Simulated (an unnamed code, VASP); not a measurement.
## Ru: VASP beside the unnamed code

The input POSCAR:

```
Ru
1.0
    2.7023482493      0.0000000000      0.0000000000
   -1.3511741246      2.3403022337      0.0000000000
    0.0000000000      0.0000000000     32.0638620857
Ru
9
Direct
    0.6666666667      0.3333333333      0.2339081917
    0.3333333333      0.6666666667      0.3004311438
    0.6666666667      0.3333333333      0.3669540959
    0.3333333333      0.6666666667      0.4334770479
    0.6666666667      0.3333333333      0.5000000000
    0.3333333333      0.6666666667      0.5665229521
    0.6666666667      0.3333333333      0.6330459041
    0.3333333333      0.6666666667      0.6995688562
    0.6666666667      0.3333333333      0.7660918083
```

Contents of INCAR.step1:

```
SYSTEM = Ru
ALGO = Normal
DIPOL = 0.5 0.5 0.500
EDIFF = 1E-4
ENCUT = 520
GGA = PE
IDIPOL = 3
ISMEAR = 0
LASPH = .True.
LCHARG = .False.
LDIPOL = .True.
LREAL = .False.
LWAVE = .True.
NBANDS = 73
NELM = 100
PREC = Accurate
SIGMA = 0.1
```

File INCAR.step2:

```
SYSTEM = Ru
ALGO = Normal
DIPOL = 0.5 0.5 0.500
EDIFF = 1E-7
ENCUT = 520
IDIPOL = 3
ISIF = 2
ISMEAR = 0
ISTART = 1
LASPH = .True.
LCHARG = .True.
LDIPOL = .True.
LELF = .True.
LMIXTAU = .True.
LREAL = .False.
LVACPOTAV = .True.
LVHAR = .True.
LWAVE = .False.
METAGGA = R2SCAN
NBANDS = 73
NELM = 100
PREC = Accurate
SIGMA = 0.1
```

KPOINTS

```
k-points
0
Gamma
  15 15 1
  0 0 0
```

Input for the unnamed code:

```yaml
crystal:
  lattice:
    - [2.7023482493, 0.0, 0.0]
    - [-1.3511741246, 2.3403022337, 0.0]
    - [0.0, 0.0, 32.0638620857]
  atoms:
    - { symbol: Ru, position: [0.6666666667, 0.3333333333, 0.2339081917] }
    - { symbol: Ru, position: [0.3333333333, 0.6666666667, 0.3004311438] }
    - { symbol: Ru, position: [0.6666666667, 0.3333333333, 0.3669540959] }
    - { symbol: Ru, position: [0.3333333333, 0.6666666667, 0.4334770479] }
    - { symbol: Ru, position: [0.6666666667, 0.3333333333, 0.5] }
    - { symbol: Ru, position: [0.3333333333, 0.6666666667, 0.5665229521] }
    - { symbol: Ru, position: [0.6666666667, 0.3333333333, 0.6330459041] }
    - { symbol: Ru, position: [0.3333333333, 0.6666666667, 0.6995688562] }
    - { symbol: Ru, position: [0.6666666667, 0.3333333333, 0.7660918083] }
basis:
  ecutwfc: 500
kpoints:
  mp_grid: { grid: [15, 15, 1] }
hamiltonian:
  xc: r2scan
scf:
  occupations: { method: gaussian, width: 0.1 }
output:
  forces: true
  stress: true
  eigenvalues: true
  write_density: true
  write_potential: true
  elf: true
  volumetric_format: npy
efield:
  axis: 3
  dipole_correction: true
  ramp_width: 0.04
```

Alike in both runs: task single point; functional r2SCAN; k mesh 15 × 15 × 1; occupations gaussian, width 0.1 eV; no spin polarisation.

```csv
,VASP,unnamed code
version,VASP 6.6.1,unnamed code
potentials or method,"VASP PAW PBE potentials, release 64 (Ru_pv)","scalar-relativistic, plane waves, PAW"
plane-wave cutoff (eV),520,500
valence electrons in the cell,126,144
```

The unnamed code gave:

```
gap on the k mesh at the Fermi level (eV)  : none
rms of the force components (eV/Å)         : 0.311
work function, face that differs most (eV) : 5.08
```

**Question.** Which values does VASP return?

**Answer.** gap on the k mesh at the Fermi level (eV): none; rms of the force components (eV/Å): 0.297; work function, face that differs most (eV): 5.08.

VASP's potentials were made for PBE, not for r2SCAN. Atom by atom the forces differ by 0.020 eV/Å (rms over components). A gap of «none» marks a metal or a gap that the smearing closes. The functional is the same, so the differences come from potentials, cutoffs and numerics. VASP's potentials hold 126 valence electrons a cell and the unnamed code's 144, so a difference there can come from the potentials and not from the codes. The unnamed code's warnings: xc potential rough in thin density.

Time and hardware:

- unnamed code: 30 s of wall time on 2 threads of an Intel Xeon 6975P-C (Granite Rapids), started by `dft run input.yaml --threads 2 --pin off --max-ram 5120MiB --backend cpu --events-out ev --progress --plain --runs-dir out`.

Each time is that of a single run on a shared host, so it is rough. A run may also have computed things that aren't shown. The unnamed code was a development build.
